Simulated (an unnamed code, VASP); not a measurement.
## ZnS in VASP and in the unnamed code

POSCAR

```
ZnS
1.0
    2.7214620793      2.7214620793      0.0000000000
   -2.7214620793      2.7214620793      0.0000000000
    0.0000000000      2.7214620793      2.6621781319
Zn S
1 1
Direct
    0.7500000000      0.2500000000      0.5000000000
    0.0000000000      0.0000000000      0.0000000000
```

INCAR.step1

```
SYSTEM = ZnS
ALGO = Normal
EDIFF = 1E-4
ENCUT = 520
GGA = PE
ISMEAR = 0
LASPH = .True.
LCHARG = .False.
LREAL = .False.
LWAVE = .True.
NBANDS = 16
NELM = 60
PREC = Accurate
SIGMA = 0.01
```

The input INCAR.step2:

```
SYSTEM = ZnS
ALGO = Normal
EDIFF = 1E-7
ENCUT = 520
ISIF = 2
ISMEAR = 0
ISTART = 1
LASPH = .True.
LCHARG = .False.
LMIXTAU = .True.
LREAL = .False.
LWAVE = .False.
METAGGA = R2SCAN
NBANDS = 16
NELM = 60
PREC = Accurate
SIGMA = 0.01
```

The input KPOINTS:

```
k-points
0
Gamma
  8 8 8
  0 0 0
```

Input for the unnamed code:

```yaml
crystal:
  lattice:
    - [2.72146207928, 2.72146207928, 0.0]
    - [-2.72146207928, 2.72146207928, 0.0]
    - [0.0, 2.72146207928, 2.66217813189]
  atoms:
    - { symbol: Zn, position: [0.75, 0.25, 0.5] }
    - { symbol: S, position: [0.0, 0.0, 0.0] }
kpoints:
  mp_grid: { grid: [8, 8, 8] }
scf:
  occupations: { method: fixed }
  convergence: { dr2_threshold: 1.0e-10 }
hamiltonian:
  xc: r2scan
  pseudopotentials: { kind: paw }
output:
  forces: true
  stress: true
  eigenstates:
    kpoints:
      - [0.0, 0.0, 0.0]
      - [-0.5, -0.5, -0.5]
      - [-0.5, 0.5, 0.0]
      - [0.0, 0.0, -0.5]
      - [0.0, -0.5, -0.5]
      - [0.0, 0.5, 0.0]
      - [-0.5, 0.0, 0.0]
      - [-0.5, 0.0, -0.5]
  eigenvalues: true
```

Change from the starting cell: film at in-plane strain +0.01.

Alike in both runs: task single point; functional r2SCAN; k mesh 8 × 8 × 8; no spin polarisation.

|  | VASP | unnamed code |
| --- | --- | --- |
| version | VASP 6.6.1 | unnamed code |
| potentials or method | VASP PAW PBE potentials, release 64 (Zn, S) | PAW with the unnamed code's default frozen-core files, scalar-relativistic |
| plane-wave cutoff (eV) | 520 | 500 |
| occupations | gaussian, width 0.01 eV | fixed |
| valence electrons in the cell | 18 | 18 |

```tsv
	VASP	unnamed code	unnamed code less VASP
gap on the k mesh at the Fermi level (eV)	2.63	2.61	-0.010
pressure (GPa)	-0.6	-0.6	-0.01
traceless stress, the component that is largest in VASP (GPa)	0.60	0.61	+0.010
```

VASP's potentials were made for PBE, not for r2SCAN.

How long it took:

|  | VASP | unnamed code |
| --- | --- | --- |
| wall time | not given | 9.9 s |
| run on | 1 core | 1 thread |
| processor | AMD EPYC 7R13 (Zen 3) | Arm Neoverse V1 |
| launch command | `mpirun -np 1 vasp_std > vasp.out` | `dft run input.yaml --threads 1 --pin off --max-ram 3072MiB --backend cpu --events-out ev --progress --plain --runs-dir out` |

Each time is that of a single run on a host shared with other jobs, which can slow it. A time includes anything else that the run computed. The unnamed code was a development build. These times show the scale of the cost.
